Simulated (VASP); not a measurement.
## NaB: single point with PBE

Crystal: NaB.

```
CELL_PARAMETERS angstrom
0.00000 2.45444 2.45444
2.45444 0.00000 2.45444
2.45444 2.45444 0.00000
ATOMIC_POSITIONS crystal
Na 0.00000 0.00000 0.00000
B 0.50000 0.50000 0.50000
```

- Program: VASP 6.6.1
- Task: single point
- Functional: PBE
- Potentials or basis: VASP PAW PBE potentials, release 64 (Na_pv, B)
- Cutoff: 420 eV
- k mesh: 12 × 12 × 12
- Occupations: fermi-dirac, width 0.0191 eV
- Spin: no spin polarisation
- Dipole correction: no
- k mesh for the DOS: 18 × 18 × 18
- Occupations for the DOS: tetrahedron
- Further INCAR settings: ALGO = Normal; EDIFF = 1e-06; NBANDS = 12

```json
{
  "Valence electrons inside the program's atomic spheres": "Na 6.17; B 1.51"
}
```

Levels at points of the mesh, in eV from the Fermi level:
| k point | band 1 | band 2 | band 3 | band 4 | band 5 | band 6 | band 7 | band 8 | band 9 | band 10 |
| --- | --- | --- | --- | --- | --- | --- | --- | --- | --- | --- |
| (0.00, 0.00, 0.00) | -22.78 | -22.78 | -22.78 | -8.08 | 3.04 | 3.04 | 3.04 | 10.51 | 11.34 | 11.34 |
| (0.50, 0.00, 0.00) | -22.89 | -22.79 | -22.79 | -5.35 | -2.50 | 2.12 | 2.12 | 8.53 | 12.11 | 12.11 |
| (0.50, 0.50, 0.00) | -22.88 | -22.82 | -22.82 | -4.69 | -1.87 | 1.23 | 1.23 | 6.33 | 8.80 | 14.14 |

It took 21 s on 1 thread of Intel Xeon 8481C (shared host), peak memory 0.16 GiB.
